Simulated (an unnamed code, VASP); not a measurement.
One calculation of Co, two programs

```
Co
1.0
     2.49355    0.00000    0.00000
    -1.24678    2.15948    0.00000
     0.00000    0.00000    4.04967
Co
2
Cartesian
  0.0000 1.4397 1.0124
  1.2468 0.7198 3.0373
```

Change from the starting cell: volume scaled by 0.97.

Alike in both runs: task single point; functional PBEsol; k mesh 19 × 19 × 10; occupations fermi-dirac, width 0.05 eV; collinear spin.

|  | VASP | unnamed code |
| --- | --- | --- |
| version | VASP 6.6.1 | unnamed code |
| potentials or method | VASP PAW PBE potentials, release 64 (Co), cutoff 520 eV | all-electron LAPW, scalar-relativistic |

The unnamed code gave:

| Item | Value |
| --- | --- |
| pressure (GPa) | -10.9 |
| traceless stress, the component that is largest in VASP (GPa) | -1.06 |
| net moment per atom (μB) | 1.62 |
| size of the moment on the site where the two differ most (μB) | 1.67 |

Problem. What did VASP give for the same quantities?

Solution. Pressure (GPa): -11.5; traceless stress, the component that is largest in VASP (GPa): -1.12; net moment per atom (μB): 1.61; size of the moment on the site where the two differ most (μB): 1.62.

VASP's potentials were made for PBE, not for PBEsol. Site moments also hang on the region over which each program counts them. The unnamed code ran all-electron here, and VASP with PAW potentials.

Time and hardware:

|  | VASP | unnamed code |
| --- | --- | --- |
| wall time | not given | 102 s |
| run on | 1 core | 1 thread |
| processor | Intel Xeon 6975P-C (Granite Rapids) | Arm Neoverse V1 |
| launch command | `mpirun -np 1 vasp_std > vasp.out` | `dft run input.yaml --threads 1 --pin off --max-ram 3072MiB --backend cpu --events-out ev --progress --plain --runs-dir out` |

Each run was timed once on a host shared with other jobs, which can slow it. A time includes anything else that the run computed. The unnamed code was a development build.
